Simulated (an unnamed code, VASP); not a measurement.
**TiTe2: VASP beside the unnamed code**

```
Ti Te
1.0
     3.76349    0.00000    0.00000
    -1.88174    3.25928    0.00000
     0.00000    0.00000    6.98661
Ti Te
1 2
Cartesian
  0.0000 0.0000 0.0000
  1.8817 1.0864 1.7349
  0.0000 2.1729 5.2517
```

Alike in both runs: task relaxation of cell and atoms; functional PBE; k mesh 15 × 15 × 8; occupations fermi-dirac, width 0.15 eV; no spin polarisation.

```csv
,VASP,unnamed code
version,VASP 6.6.1,unnamed code
potentials or method,"VASP PAW PBE potentials, release 64 (Ti_sv, Te)","scalar-relativistic, plane waves, PAW"
plane-wave cutoff (eV),500,420
valence electrons in the cell,24,44
```

```csv
,VASP,unnamed code,unnamed code less VASP
"gap on the k mesh at the Fermi level, each at its own relaxed structure (eV)",none,none,-
relaxed volume (Å³/atom),28.22,28.34,+0.117
relaxed length of the cell vector where the two differ most in proportion (Å),6.892,6.921,+0.0290
```

A gap of «none» marks a metal or a gap that the smearing closes. VASP's potentials hold 24 valence electrons a cell and the unnamed code's 44, so a difference there can come from the potentials and not from the codes.

Neither program's run includes spin-orbit coupling.

Cost of the runs:

- unnamed code: 52 s of wall time on 4 threads of an Intel Xeon at 2.7 GHz, started by `dft run input.yaml --threads 4 --pin off --max-ram 10240MiB --backend cpu --events-out ev --progress --plain --runs-dir out`.

Each run was timed once on a host shared with other jobs, which can slow it. The unnamed code's time covers its whole relaxation, of 7 steps. The unnamed code was a development build.
